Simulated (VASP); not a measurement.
# Fe2Pt (P-3m1) in VASP: single point with PBE

Aim: the single point of Fe2Pt with PBE.

Everything below comes from runs of VASP 6.6.1. Logs are shortened: lines on timing, memory, paths and dates and some standing lists are left out, and cuts for length are marked.

### Step 1. The cell of the first run

Symmetry: P-3m1, No. 164, trigonal system. Conventional cell: a = 2.759 Å, b = 2.759 Å, c = 5.262 Å, α = 90.00°, β = 90.00°, γ = 120.00°. Within 3.0 Å of Fe (site symmetry 3m) lie 9 Fe at 2.25 to 2.76 Å and 3 Pt at 2.43 Å. Pt (site symmetry -3m) has 6 Fe at 2.43 Å and 6 Pt at 2.76 Å within 3.2 Å.

### Step 2. Single point, PBE, collinear spin, ferromagnetic start (strain -0.1500 x Voigt [0, 0, 1, 0, 0, 0])

Input file INCAR:

```
PREC     = Accurate       # precision mode
ENCUT    = 520            # plane-wave cutoff, eV
EDIFF    = 1E-6           # SCF threshold, eV
ISMEAR   = 0              # smearing method
SIGMA    = 0.15           # smearing width, eV
LREAL    = F              # projectors in reciprocal space
LASPH    = T              # aspherical terms in the spheres
NELM     = 150            # most SCF steps
ALGO     = Normal         # electronic algorithm
ISIF     = 2              # what is computed and relaxed
LWAVE    = F              # write WAVECAR
LCHARG   = T              # write CHGCAR
ISPIN    = 2              # spin polarisation
MAGMOM   = 3.08 3.08 0.35 # initial moments
LORBIT   = 11             # projections on sites
LMAXMIX  = 4              # l up to which the mixer works
GGA      = PE             # functional
LELF     = T              # ELF
LVHAR    = T            
NBANDS   = 24             # bands
```

Input file KPOINTS:

```
regular mesh
0
Gamma
  18 18 8
```

Input file POSCAR:

```
Fe2Pt
1.0
    2.7594431263      0.0000000000      0.0000000000
   -1.3797215632      2.3897478477      0.0000000000
    0.0000000000      0.0000000000      5.2623640944
Fe Pt
2 1
Direct
    0.3333333333      0.6666666667      0.6505387841
    0.6666666667      0.3333333333      0.3494612159
    0.0000000000      0.0000000000      0.0000000000
```

Potentials or basis: VASP PAW PBE potentials, release 64 (Fe, Pt).

Command:

```sh
$ cat potpaw_PBE.64/Fe/POTCAR potpaw_PBE.64/Pt/POTCAR > POTCAR
$ mpirun -np 1 vasp_std > vasp.out
```

OUTCAR:

```text
PREC = Accurate
   ENCUT = 520
   EDIFF = 1E-6
   ISMEAR = 0
   LREAL = F
   LASPH = T
   NELM = 150
   ISIF = 2
   ISPIN = 2
   LORBIT = 11
   GGA = PE

 ion  position               nearest neighbor table
   1  0.333  0.667  0.651-   2 2.25   2 2.25   2 2.25   3 2.43   3 2.43   3 2.43
   2  0.667  0.333  0.349-   1 2.25   1 2.25   1 2.25   3 2.43   3 2.43   3 2.43
   3  0.000  0.000  0.000-   1 2.43   2 2.43   2 2.43   1 2.43   2 2.43   1 2.43

  LATTYP: Found a hexagonal cell.
 ALAT       =     2.7594431263
 C/A-ratio  =     1.9070384326

  Lattice vectors:

 A1 = (   2.7594431263,   0.0000000000,   0.0000000000)
 A2 = (  -1.3797215632,   2.3897478477,   0.0000000000)
 A3 = (   0.0000000000,   0.0000000000,   5.2623640944)

Analysis of symmetry for initial positions (statically):
=====================================================================
 Subroutine PRICEL returns:
 Original cell was already a primitive cell.

 Routine SETGRP: Setting up the symmetry group for a
 hexagonal supercell.

 Subroutine GETGRP returns: Found 12 space group operations
 (whereof 12 operations were pure point group operations)
 out of a pool of 24 trial point group operations.

The static configuration has the point symmetry D_3d.

Analysis of symmetry for dynamics (positions and initial velocities):
=====================================================================
 Subroutine PRICEL returns:
 Original cell was already a primitive cell.

 Routine SETGRP: Setting up the symmetry group for a
 hexagonal supercell.

 Subroutine GETGRP returns: Found 12 space group operations
 (whereof 12 operations were pure point group operations)
 out of a pool of 24 trial point group operations.

The dynamic configuration has the point symmetry D_3d.

Analysis of structural, dynamic, and magnetic symmetry:
=====================================================================
 Subroutine PRICEL returns:
 Original cell was already a primitive cell.

 Routine SETGRP: Setting up the symmetry group for a
 hexagonal supercell.

 Subroutine GETGRP returns: Found 12 space group operations
 (whereof 12 operations were pure point group operations)
 out of a pool of 24 trial point group operations.

The overall configuration has the point symmetry D_3d.

 Subroutine INISYM returns: Found 12 space group operations
 (whereof 12 operations are pure point group operations),
 and found     1 'primitive' translations

[... 118 lines left out ...]
  Fermi-wavevector in a.u.,A,eV,Ry     =   1.486898  2.809830 30.080648  2.210865
  Thomas-Fermi vector in A             =   2.600126
   LORBIT       =     11    0 simple, 1 ext, 2 COOP (PROOUT), +10 PAW based schemes
   GGA     = PE    functional components
   LHFCALC =     F    Hartree Fock is set to
   AEXX    =    0.0000 exact exchange contribution
   IVDW    =     0    specifies the selected vdW correction
   LEPSILON=     F    determine dielectric tensor
   LRPA    =     F    only Hartree local field effects (RPA)
 spin polarized calculation
 Gauss-broadening in eV      SIGMA  =   0.15
  energy-cutoff  :      520.00
  volume of cell :       34.70
 maximum number of plane-waves:       951
 NGX is ok and might be reduce to    24

 number of electron      26.0000014 magnetization       4.6746598

 Free energy of the ion-electron system (eV)
  ---------------------------------------------------
  ext. energy  EPLUGINS =         0.00000000
  ---------------------------------------------------
  free energy    TOTEN  =       -21.37586067 eV

  energy without entropy =      -21.34808629  energy(sigma->0) =      -21.36197348

 E-fermi :   9.5678     XC(G=0): -13.7151

 val. band max:        9.5672105792   @ k =   0.1667   0.0556   0.3750
 cond. band min:       9.5691267274   @ k =   0.5000  -0.0000   0.5000
 fundamental gap:      0.0019161482
 Fermi energy:         9.5677813908

 spin component 1

 k-point     1 :       0.0000    0.0000    0.0000
  band No.  band energies     occupation
      1      -0.8916      1.00000
      2       2.1253      1.00000
      3       4.0788      1.00000
      4       4.6299      1.00000
      5       4.6299      1.00000
      6       5.5787      1.00000
[... 637 lines left out ...]
     23      24.7534      0.00000
     24      25.6546      0.00000

 [... further k-points ...]

 spin component 2

 k-point     1 :       0.0000    0.0000    0.0000
  band No.  band energies     occupation
      1      -0.7149      1.00000
      2       2.3977      1.00000
      3       5.0137      1.00000
      4       5.0137      1.00000
      5       5.1828      1.00000
      6       6.2630      1.00000
[... 637 lines left out ...]
     23      25.2967      0.00000
     24      26.0605      0.00000

 [... further k-points ...]

------------------------ aborting loop because EDIFF is reached ----------------------------------------

  FORCE on cell =-STRESS in cart. coord.  units (eV):
  Direction    XX          YY          ZZ          XY          YZ          ZX
  --------------------------------------------------------------------------------------
  -------------------------------------------------------------------------------------
  Total        6.9350596      6.9350596     16.6138946     -0.0000000      0.0000000      0.0000000
  in kB      320.1889670    320.1889670    767.0569590     -0.0000000      0.0000000      0.0000000
  external PRESSURE =     469.1449644 kB  Pullay stress =       0.0000000 kB

 VOLUME and BASIS-vectors are now :
 -----------------------------------------------------------------------------
  energy-cutoff  :      520.00
  volume of cell :       34.70
      direct lattice vectors                 reciprocal lattice vectors
     2.759443126  0.000000000  0.000000000     0.362391959  0.209227095  0.000000000
    -1.379721563  2.389747848  0.000000000     0.000000000  0.418454190  0.000000000
     0.000000000  0.000000000  5.262364094     0.000000000  0.000000000  0.190028661

 POSITION                                       TOTAL-FORCE (eV/Angst)
 -----------------------------------------------------------------------------------
     -0.00000      1.59317      3.42337        -0.000000      0.000000     -1.404956
      1.37972      0.79658      1.83899         0.000000     -0.000000      1.404956
      0.00000      0.00000      0.00000        -0.000000      0.000000      0.000000
 -----------------------------------------------------------------------------------
    total drift:                               -0.000000      0.000000     -0.000000

  FREE ENERGIE OF THE ION-ELECTRON SYSTEM (eV)
  ---------------------------------------------------
  free  energy   TOTEN  =       -21.3758606662 eV

  energy  without entropy=      -21.3480862893  energy(sigma->0) =      -21.36197348

 total charge

# of ion       s       p       d       tot
------------------------------------------
    1        0.534   0.609   6.371   7.514
    2        0.534   0.609   6.371   7.514
    3        0.787   0.799   8.196   9.781
--------------------------------------------------
tot          1.854   2.017  20.939  24.810

 magnetization (x)

# of ion       s       p       d       tot
------------------------------------------
    1       -0.003  -0.021   2.223   2.199
    2       -0.003  -0.021   2.223   2.199
    3       -0.009  -0.018   0.224   0.197
--------------------------------------------------
tot         -0.016  -0.059   4.670   4.594
```

Run time: 10 min. Hardware: 1 thread of Intel Xeon 8481C, shared host; peak memory 0.44 GiB.

What came out:

- Free energy: -21.3759 eV
- Pressure: 46.9 GPa
- Largest force: 1.405 eV/Å
- Net moment: 4.67 μB per cell
- Site moments: Fe +2.20; Pt +0.20 μB
- Valence electrons inside the program's atomic spheres: Fe 7.51; Pt 9.78

Forces on the atoms (eV/Å):
```
Fe   0.000  0.000 -1.405
Fe   0.000  0.000  1.405
Pt   0.000  0.000  0.000
```

Stress tensor (GPa, compression positive):
```
32.02  0.00  0.00
 0.00 32.02  0.00
 0.00  0.00 76.71
```

Levels at points of the mesh, in eV from the Fermi level:
Spin up:
```csv
k point,band 11,band 12,band 13,band 14,band 15,band 16,band 17,band 18,band 19,band 20
"(0.00, 0.00, 0.00)",-1.77,-1.13,-1.13,-1.04,-1.04,-0.73,-0.57,-0.57,14.40,15.47
"(0.50, 0.00, 0.00)",-1.28,-1.12,-0.65,-0.54,0.92,1.07,2.14,2.63,7.47,7.80
"(0.00, 0.00, 0.50)",-2.19,-2.19,-2.03,-1.58,-1.58,0.71,0.71,3.01,11.20,14.18
"(0.50, 0.00, 0.50)",-1.40,-1.32,-1.29,-0.50,-0.48,-0.44,1.78,2.94,6.06,11.77
```
Spin down:
```
           k point  band 7  band 8  band 9  band 10  band 11  band 12  band 13  band 14  band 15  band 16
(0.00, 0.00, 0.00)   -3.30   -1.30   -0.91    -0.91    -0.49    -0.11    -0.11     1.23     1.23     1.37
(0.50, 0.00, 0.00)   -1.99   -1.79   -1.50    -0.45     0.25     1.30     1.43     1.60     2.49     2.68
(0.00, 0.00, 0.50)   -3.02   -1.59   -1.59    -1.55    -0.35    -0.35     0.34     1.05     1.05     2.29
(0.50, 0.00, 0.50)   -1.43   -1.19   -0.66    -0.52     0.00     0.92     0.92     1.33     1.51     1.65
```

Caveat: the cell differs from its parent crystal (strain -0.1500 x Voigt [0, 0, 1, 0, 0, 0]); the stress differs along the axes, from 32 to 77 GPa; spin-orbit coupling is left out, which moves the levels of the heavy elements; forces of over 1 eV/Å act on the atoms, so gaps and moduli don't describe the material at rest.
